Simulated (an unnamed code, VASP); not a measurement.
# Two plane-wave programs on MgRe

```
Mg Re
1.0
     0.00000    2.64174    2.64174
     2.64174    0.00000    2.64174
     2.64174    2.64174    0.00000
Mg Re
1 1
Direct
  0.00000 0.00000 0.00000
  0.75000 0.75000 0.75000
```

Alike in both runs: task relaxation of cell and atoms; functional PBE; k mesh 6 × 6 × 6; occupations gaussian, width 0.1 eV; no spin polarisation.

|  | VASP | unnamed code |
| --- | --- | --- |
| version | VASP 6.6.1 | unnamed code |
| potentials or method | VASP PAW PBE potentials, release 64 (Mg, Re), cutoff 600 eV | scalar-relativistic, plane waves, PAW |
| valence electrons in the cell | 9 | 25 |

The unnamed code gave:

* gap on the k mesh at the Fermi level, each at its own relaxed structure (eV): none
* relaxed volume (Å³/atom): 26.69
* relaxed cell length with the largest relative difference (Å): 4.226

Question: Which values does VASP return?

Answer: gap on the k mesh at the Fermi level, each at its own relaxed structure (eV): none; relaxed volume (Å³/atom): 26.82; relaxed cell length with the largest relative difference (Å): 4.233.

A gap of «none» marks a metal or a gap that the smearing closes. VASP's potentials hold 9 valence electrons a cell and the unnamed code's 25, so a difference there can come from the potentials and not from the codes.

Spin-orbit coupling is off throughout. Noted on VASP's run: the volume moved by over 15 %.

Cost of the runs:

- unnamed code: 15 s of wall time on 1 thread of an Intel Xeon Platinum 8259CL (Skylake/Cascade Lake), started by `dft run input.yaml --threads 1 --pin off --max-ram 2560MiB --backend cpu --events-out ev --progress --plain --runs-dir out`.

Each time is that of a single run on a shared host, so it is rough. The unnamed code's time covers its whole relaxation, of 8 steps. The unnamed code was a development build.
